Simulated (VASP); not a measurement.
# VO2 (P4_2/mnm) in VASP: notebook

The runs below take VO2 through single point, with RPBE+D3(BJ), revPBE.

All numbers are computed with VASP 6.6.1; they aren't measurements. Logs are shortened: lines on timing, memory, paths and dates and some standing lists are left out, and cuts for length are marked.

## 1. The cell of the first run

It takes space group P4_2/mnm (No. 136, tetragonal). The conventional cell has a = 4.483 Å, b = 4.483 Å, c = 2.800 Å, α = 90.00°, β = 90.00°, γ = 90.00°. Within 2.5 Å of V (site symmetry mmm) lie 6 O at 1.89 to 1.90 Å. O (site symmetry m2m) has 3 V at 1.89 to 1.90 Å and 11 O at 2.56 to 2.80 Å within 2.8 Å.

## 2. Single point, RPBE+D3(BJ), collinear spin, ferromagnetic start

INCAR reads:

```
PREC = Accurate ; ENCUT = 600
EDIFF = 1E-6 ; ISMEAR = -1
SIGMA = 0.05 ; LREAL = F
LASPH = T ; NELM = 200
ALGO = Normal ; ISIF = 2
LWAVE = F ; LCHARG = F
ISPIN = 2 ; MAGMOM = 2 2 0 0 0 0
LORBIT = 11 ; LMAXMIX = 4
GGA = RP ; IVDW = 12
NBANDS = 38 ; GGA_COMPAT = F
```

KPOINTS reads:

```
regular mesh
0
Gamma
  6 6 9
```

POSCAR reads:

```
VO2
1.0
    4.4831395507      0.0000000000      0.0000000000
    0.0000000000      4.4831395507      0.0000000000
    0.0000000000      0.0000000000      2.7995293973
V O
2 4
Direct
    0.5000000000      0.5000000000      0.5000000000
    0.0000000000      0.0000000000      0.0000000000
    0.2022672174      0.7977327826      0.5000000000
    0.7977327826      0.2022672174      0.5000000000
    0.7022672174      0.7022672174      0.0000000000
    0.2977327826      0.2977327826      0.0000000000
```

Potentials or basis: VASP PAW PBE potentials, release 64 (V_sv, O).

Command:

```sh
$ cat potpaw_PBE.64/V_sv/POTCAR potpaw_PBE.64/O/POTCAR > POTCAR
$ mpirun -np 1 vasp_std > vasp.out
```

OUTCAR:

```text
PREC = Accurate
   ENCUT = 600
   EDIFF = 1E-6
   ISMEAR = -1
   LREAL = F
   LASPH = T
   NELM = 200
   ISIF = 2
   ISPIN = 2
   LORBIT = 11
   GGA = RP
   IVDW = 12
 IVDW          = 12

 ion  position               nearest neighbor table
   1  0.500  0.500  0.500-   3 1.89   4 1.89   5 1.90   6 1.90   5 1.90   6 1.90
   2  0.000  0.000  0.000-   5 1.89   6 1.89   3 1.90   4 1.90   3 1.90   4 1.90
   3  0.202  0.798  0.500-   1 1.89   2 1.90   2 1.90
   4  0.798  0.202  0.500-   1 1.89   2 1.90   2 1.90
   5  0.702  0.702  0.000-   2 1.89   1 1.90   1 1.90
   6  0.298  0.298  0.000-   2 1.89   1 1.90   1 1.90

  LATTYP: Found a simple tetragonal cell.
 ALAT       =     4.4831395507
 C/A-ratio  =     0.6244573397

  Lattice vectors:

 A1 = (   4.4831395507,   0.0000000000,   0.0000000000)
 A2 = (   0.0000000000,   4.4831395507,   0.0000000000)
 A3 = (   0.0000000000,   0.0000000000,   2.7995293973)

Analysis of symmetry for initial positions (statically):
=====================================================================
 Subroutine PRICEL returns:
 Original cell was already a primitive cell.

 Routine SETGRP: Setting up the symmetry group for a
 simple tetragonal supercell.

 Subroutine GETGRP returns: Found 16 space group operations
 (whereof  8 operations were pure point group operations)
 out of a pool of 16 trial point group operations.

The static configuration has the point symmetry D_2h.
 The point group associated with its full space group is D_4h.

Analysis of symmetry for dynamics (positions and initial velocities):
=====================================================================
 Subroutine PRICEL returns:
 Original cell was already a primitive cell.

 Routine SETGRP: Setting up the symmetry group for a
 simple tetragonal supercell.

 Subroutine GETGRP returns: Found 16 space group operations
 (whereof  8 operations were pure point group operations)
 out of a pool of 16 trial point group operations.

The dynamic configuration has the point symmetry D_2h.
 The point group associated with its full space group is D_4h.

Analysis of structural, dynamic, and magnetic symmetry:
=====================================================================
 Subroutine PRICEL returns:
 Original cell was already a primitive cell.

 Routine SETGRP: Setting up the symmetry group for a
 simple tetragonal supercell.

 Subroutine GETGRP returns: Found 16 space group operations
 (whereof  8 operations were pure point group operations)
 out of a pool of 16 trial point group operations.

The overall configuration has the point symmetry D_2h.
 The point group associated with its full space group is D_4h.

 Subroutine INISYM returns: Found 16 space group operations
 (whereof  8 operations are pure point group operations),
 and found     1 'primitive' translations

----------------------------------------------------------------------------------------

                                     Primitive cell

  volume of cell :      56.2665

  direct lattice vectors                    reciprocal lattice vectors
     4.483139551  0.000000000  0.000000000     0.223057968  0.000000000  0.000000000
     0.000000000  4.483139551  0.000000000     0.000000000  0.223057968  0.000000000
     0.000000000  0.000000000  2.799529397     0.000000000  0.000000000  0.357202893

  length of vectors
     4.483139551  4.483139551  2.799529397     0.223057968  0.223057968  0.357202893

  position of ions in fractional coordinates (direct lattice)
     0.500000000  0.500000000  0.500000000
     0.000000000  0.000000000  0.000000000
     0.202267217  0.797732783  0.500000000
     0.797732783  0.202267217  0.500000000
     0.702267217  0.702267217  0.000000000
     0.297732783  0.297732783  0.000000000

  ion indices of the primitive-cell ions
   primitive index   ion index
                 1           1
                 2           2
                 3           3
                 4           4
                 5           5
                 6           6

----------------------------------------------------------------------------------------

 KPOINTS: regular mesh

Automatic generation of k-mesh.
 Grid dimensions read from file:
 generate k-points for:    6    6    9

 Generating k-lattice:

  Cartesian coordinates                     Fractional coordinates (reciprocal lattice)
     0.037176328  0.000000000  0.000000000     0.166666667  0.000000000  0.000000000
     0.000000000  0.037176328  0.000000000     0.000000000  0.166666667  0.000000000
     0.000000000  0.000000000  0.039689210     0.000000000  0.000000000  0.111111111

  Length of vectors
     0.037176328  0.037176328  0.039689210

  Shift w.r.t. Gamma in fractional coordinates (k-lattice)
     0.000000000  0.000000000  0.000000000

 Subroutine IBZKPT returns following result:
 ===========================================

 Found     50 irreducible k-points:

 Following reciprocal coordinates:
            Coordinates               Weight
  0.000000  0.000000  0.000000      1.000000
  0.166667  0.000000  0.000000      4.000000
  0.333333  0.000000  0.000000      4.000000
  0.500000  0.000000  0.000000      2.000000
  0.166667  0.166667  0.000000      4.000000
  0.333333  0.166667  0.000000      8.000000
[... 16 lines left out ...]
  0.333333  0.000000  0.222222      8.000000
  0.500000  0.000000  0.222222      4.000000
 [... further k-points ...]
   k-points           NKPTS =     50   k-points in BZ     NKDIM =     50   number of bands    NBANDS=     38
   number of dos      NEDOS =    301   number of ions     NIONS =      6
   total plane-waves  NPLWV =  31104
   dimension x,y,z NGX =    36 NGY =   36 NGZ =   24
   dimension x,y,z NGXF=    72 NGYF=   72 NGZF=   48
   ions per type =               2   4
   NGX,Y,Z   is equivalent  to a cutoff of  13.35, 13.35, 14.25 a.u.
   NGXF,Y,Z  is equivalent  to a cutoff of  26.70, 26.70, 28.50 a.u.
 SYSTEM =  unknown system
   PREC   = accura    normal or accurate (medium, high low for compatibility)
   ISTART =      0    job   : 0-new  1-cont  2-samecut
   ICHARG =      2    charge: 1-file 2-atom 10-const
   ISPIN  =      2    spin polarized calculation?
   LNONCOLLINEAR =      F non collinear calculations
   LSORBIT =      F    spin-orbit coupling
   LASPH  =      T    aspherical Exc in radial PAW
   ENCUT  =  600.0 eV  44.10 Ry    6.64 a.u.   8.95  8.95  5.59*2*pi/ulx,y,z
   NELM   =    200;   NELMIN=  2; NELMDL= -5     # of ELM steps
   EDIFF  = 0.1E-05   stopping-criterion for ELM
   LREAL  =      F    real-space projection
   EDIFFG = 0.1E-04   stopping-criterion for IOM
   NSW    =      0    number of steps for IOM
   IBRION =     -1    ionic relax: 0-MD 1-quasi-New 2-CG
   NFREE  =      0    steps in history (QN), initial steepest desc. (CG)
   ISIF   =      2    stress and relaxation
   ISYM   =      2    0-nonsym 1-usesym 2-fastsym
   POTIM  = 0.5000    time-step for ionic-motion
   TEBEG  =    0.0;   TEEND  =   0.0 temperature during run
   PSTRESS=    0.0 pullay stress
   NELECT =      50.0000    total number of electrons
   NUPDOWN=      -1.0000    fix difference up-down
   EMIN   =  10.00;   EMAX   =-10.00  energy-range for DOS
   EFERMI =   0.00;   METHOD = LEGACY
   ISMEAR =    -1;   SIGMA  =   0.05  broadening in eV -4-tet -1-fermi 0-gaus
   EFERMI_NEDOS =   21; number of points for ismear=-14 and -15
   IALGO  =     38    algorithm
   IMIX   =      4    mixing-type and parameters
     AMIX     =   0.40;   BMIX     =  1.00
     AMIX_MAG =   1.60;   BMIX_MAG =  1.00
  volume/ion in A,a.u.               =       9.38        63.28
  Fermi-wavevector in a.u.,A,eV,Ry     =   1.573916  2.974271 33.704525  2.477213
  Thomas-Fermi vector in A             =   2.675129
   LORBIT       =     11    0 simple, 1 ext, 2 COOP (PROOUT), +10 PAW based schemes
   GGA     = RP    functional components
   LHFCALC =     F    Hartree Fock is set to
   AEXX    =    0.0000 exact exchange contribution
   IVDW    =    12    specifies the selected vdW correction
   LEPSILON=     F    determine dielectric tensor
   LRPA    =     F    only Hartree local field effects (RPA)
 spin polarized calculation
  energy-cutoff  :      600.00
  volume of cell :       56.27
 maximum number of plane-waves:      1896
 NGX is ok and might be reduce to    36

 number of electron      50.0000022 magnetization       1.9965231

 Free energy of the ion-electron system (eV)
  ---------------------------------------------------
  ext. energy  EPLUGINS =         0.00000000
  ---------------------------------------------------
  free energy    TOTEN  =       -49.05455226 eV

  energy without entropy =      -49.03348015  energy(sigma->0) =      -49.04401620

 E-fermi :   7.0955     XC(G=0): -11.7932

 val. band max:        7.0873483696   @ k =   0.0000   0.0000   0.2222
 cond. band min:       7.1310634482   @ k =   0.3333   0.3333   0.2222
 fundamental gap:      0.0437150786
 Fermi energy:         7.0954875179

 spin component 1

 k-point     1 :       0.0000    0.0000    0.0000
  band No.  band energies     occupation
      1     -59.1258      1.00000
      2     -59.1137      1.00000
      3     -32.9289      1.00000
      4     -32.9289      1.00000
      5     -32.8201      1.00000
      6     -32.8201      1.00000
[... 29 lines left out ...]
     36      17.8784      0.00000
     37      17.8784      0.00000

 k-point     2 :       0.1667    0.0000    0.0000
  band No.  band energies     occupation
      1     -59.1250      1.00000
      2     -59.1145      1.00000
      3     -32.9222      1.00000
      4     -32.9217      1.00000
      5     -32.8279      1.00000
      6     -32.8273      1.00000
[... 29 lines left out ...]
     36      17.8791      0.00000
     37      18.0899      0.00000
[... 838 lines left out ...]
     36      18.7915      0.00000
     37      20.3388      0.00000

 k-point    24 :       0.5000    0.0000    0.2222
  band No.  band energies     occupation
      1     -59.1032      1.00000
      2     -59.1032      1.00000
      3     -32.9701      1.00000
      4     -32.9701      1.00000
      5     -32.8597      1.00000
      6     -32.8597      1.00000
[... 29 lines left out ...]
     36      17.8248      0.00000
     37      21.1266      0.00000

 [... further k-points ...]

 spin component 2

 k-point     1 :       0.0000    0.0000    0.0000
  band No.  band energies     occupation
      1     -58.0289      1.00000
      2     -58.0161      1.00000
      3     -31.8441      1.00000
      4     -31.8441      1.00000
      5     -31.7302      1.00000
      6     -31.7201      1.00000
[... 29 lines left out ...]
     36      18.1988      0.00000
     37      18.1988      0.00000

 k-point     2 :       0.1667    0.0000    0.0000
  band No.  band energies     occupation
      1     -58.0280      1.00000
      2     -58.0169      1.00000
      3     -31.8369      1.00000
      4     -31.8363      1.00000
      5     -31.7285      1.00000
      6     -31.7284      1.00000
[... 29 lines left out ...]
     36      18.1686      0.00000
     37      18.4158      0.00000
[... 838 lines left out ...]
     36      18.9380      0.00000
     37      20.6659      0.00000

 k-point    24 :       0.5000    0.0000    0.2222
  band No.  band energies     occupation
      1     -58.0053      1.00000
      2     -58.0053      1.00000
      3     -31.9016      1.00000
      4     -31.9016      1.00000
      5     -31.7759      1.00000
      6     -31.7759      1.00000
[... 29 lines left out ...]
     36      17.9467      0.00000
     37      21.4498      0.00000

 [... further k-points ...]

 [bands above 37 left out]

------------------------ aborting loop because EDIFF is reached ----------------------------------------

 Edisp (eV)   -6.05688

 E8    (eV) :    -3.5410

  FORCE on cell =-STRESS in cart. coord.  units (eV):
  Direction    XX          YY          ZZ          XY          YZ          ZX
  --------------------------------------------------------------------------------------
  -------------------------------------------------------------------------------------
  Total       0.20234     0.20234     0.31424     0.00000     0.00000     0.00000
  in kB       5.76167     5.76167     8.94804     0.00000     0.00000     0.00000
  external pressure =        6.82 kB  Pullay stress =        0.00 kB

 VOLUME and BASIS-vectors are now :
 -----------------------------------------------------------------------------
  energy-cutoff  :      600.00
  volume of cell :       56.27
      direct lattice vectors                 reciprocal lattice vectors
     4.483139551  0.000000000  0.000000000     0.223057968  0.000000000  0.000000000
     0.000000000  4.483139551  0.000000000     0.000000000  0.223057968  0.000000000
     0.000000000  0.000000000  2.799529397     0.000000000  0.000000000  0.357202893

 POSITION                                       TOTAL-FORCE (eV/Angst)
 -----------------------------------------------------------------------------------
      2.24157      2.24157      1.39976        -0.000000     -0.000000      0.000000
      0.00000      0.00000      0.00000        -0.000000     -0.000000      0.000000
      0.90679      3.57635      1.39976         0.017860     -0.017860     -0.000000
      3.57635      0.90679      1.39976        -0.017860      0.017860      0.000000
      3.14836      3.14836      0.00000         0.017860      0.017860      0.000000
      1.33478      1.33478      0.00000        -0.017860     -0.017860     -0.000000
 -----------------------------------------------------------------------------------
    total drift:                                0.000000      0.000000      0.000000

  FREE ENERGIE OF THE ION-ELECTRON SYSTEM (eV)
  ---------------------------------------------------
  free  energy   TOTEN  =       -55.1114284169 eV

  energy  without entropy=      -55.0903562988  energy(sigma->0) =      -55.10089236

 total charge

# of ion       s       p       d       tot
------------------------------------------
    1        2.300   6.374   2.974  11.647
    2        2.300   6.374   2.974  11.647
    3        1.578   3.517   0.000   5.095
    4        1.578   3.517   0.000   5.095
    5        1.578   3.517   0.000   5.095
    6        1.578   3.517   0.000   5.095
--------------------------------------------------
tot         10.910  26.818   5.947  43.675

 magnetization (x)

# of ion       s       p       d       tot
------------------------------------------
    1        0.014   0.014   1.016   1.045
    2        0.014   0.014   1.016   1.045
    3       -0.002  -0.049   0.000  -0.051
    4       -0.002  -0.049   0.000  -0.051
    5       -0.002  -0.049   0.000  -0.051
    6       -0.002  -0.049   0.000  -0.051
--------------------------------------------------
tot          0.020  -0.168   2.033   1.885
```

It took 5.8 min on 1 thread of Oxide Virtual Turin-like, shared host; peak memory 0.29 GiB.

What came out:

```yaml
Free_energy: -55.1114 eV
Pressure: 0.7 GPa
Largest_force: 0.025 eV/Å
Band_gap_on_the_k_mesh: zero (filled and empty bands overlap)
Net_moment: 2.00 μB per cell
Site_moments: V +1.04; O -0.05 μB
Valence_electrons_inside_the_program's_atomic_spheres: V 11.65; O 5.09
Dispersion_energy_per_atom: -1.009 eV
```

Forces on the atoms (eV/Å):
```
V    0.000  0.000  0.000
V    0.000  0.000  0.000
O    0.018 -0.018  0.000
O   -0.018  0.018  0.000
O    0.018  0.018  0.000
O   -0.018 -0.018  0.000
```

Levels at points of the mesh, in eV from the Fermi level:
Spin up:
```csv
k point,band 24,band 25,band 26,band 27,band 28,band 29
"(0.00, 0.00, 0.00)",-1.52,-1.10,-0.86,-0.34,-0.34,-0.34
"(0.50, 0.00, 0.00)",-2.30,-0.35,-0.35,0.39,0.39,1.05
"(0.50, 0.50, 0.00)",-2.86,-1.07,-1.07,-0.32,-0.32,1.49
```
Spin down:
| k point | band 21 | band 22 | band 23 | band 24 | band 25 | band 26 | band 27 | band 28 |
| --- | --- | --- | --- | --- | --- | --- | --- | --- |
| (0.00, 0.00, 0.00) | -2.24 | -2.12 | -2.12 | -1.56 | 0.18 | 0.22 | 0.78 | 0.97 |
| (0.50, 0.00, 0.00) | -3.29 | -3.29 | -2.38 | -2.38 | 0.83 | 0.83 | 1.62 | 1.62 |
| (0.50, 0.50, 0.00) | -2.97 | -2.97 | -2.92 | -2.92 | 0.12 | 0.12 | 0.99 | 0.99 |

Caveat: the dispersion term is far too large for a dense solid, which distorts pressure and volume; the PAW data sets were made with another functional, which shifts forces and pressure a little; semilocal functionals often make such compounds metallic where correlation or magnetic order opens a gap, which also shifts bond lengths. With open d or f shells a metallic result of RPBE can be an artefact of self-interaction; +U or a hybrid may open a gap.

(Continued in part 2 of 2.)

The gap in the log of VASP goes by the Fermi energy; the results here count the filled bands.